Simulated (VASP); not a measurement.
A run of VASP 6.6.1 is set up as follows.

Contents of INCAR:

```
SYSTEM = Sn3Se
ALGO = Normal
EDIFF = 1E-6
ENCUT = 520
GGA = PE
ISIF = 2
ISMEAR = 0
LASPH = .TRUE.
LCHARG = .FALSE.
LREAL = .FALSE.
LWAVE = .FALSE.
NBANDS = 32
NELM = 80
PREC = Accurate
SIGMA = 0.15
```

KPOINTS

```
k-points
0
G
  10 10 10
  0 0 0
```

POSCAR

```
Sn3Se
1.0
    4.7527271798      0.0000000000      0.0000000000
    0.0000000000      4.7527271798      0.0000000000
    0.0000000000      0.0000000000      4.7527271798
Sn Se
3 1
Direct
    0.0000000000      0.5657517228      0.5000000000
    0.5000000000      0.0657517228      0.5000000000
    0.5000000000      0.5657517228      0.0000000000
    0.0000000000      0.0000000000      0.0000000000
```

Potentials or basis: VASP PAW PBE potentials, release 64 (Sn_d, Se).

Command:

```console
$ cat potpaw_PBE.64/Sn_d/POTCAR potpaw_PBE.64/Se/POTCAR > POTCAR
$ mpirun -np 1 vasp_std > vasp.out
```

Problem. What does it give for the band gap on the k mesh?

Solution. Zero (bands 24 and 25 overlap by 2.41 eV).

Problem. Predict the largest force.

Solution. 0.167 eV/Å.

Problem. Estimate the pressure.

Solution. 0.4 GPa.

Forces in eV/Å, atoms in the order of the input:
```
Sn   0.000 -0.099  0.000
Sn   0.000  0.167  0.000
Sn   0.000 -0.099  0.000
Se   0.000  0.032  0.000
```

Caveat: the cell differs from its parent crystal (all Sn atoms moved +0.312 Å, as atom 1 along Cartesian [0 1 0]); spin-orbit coupling is left out, which moves the levels of the heavy elements.

Run time: the PBE single point behind this (4 atoms in its input) needed 4.1 min of wall time on one MPI rank of Intel Xeon Platinum 8375C (Ice Lake). The host was shared with other jobs.
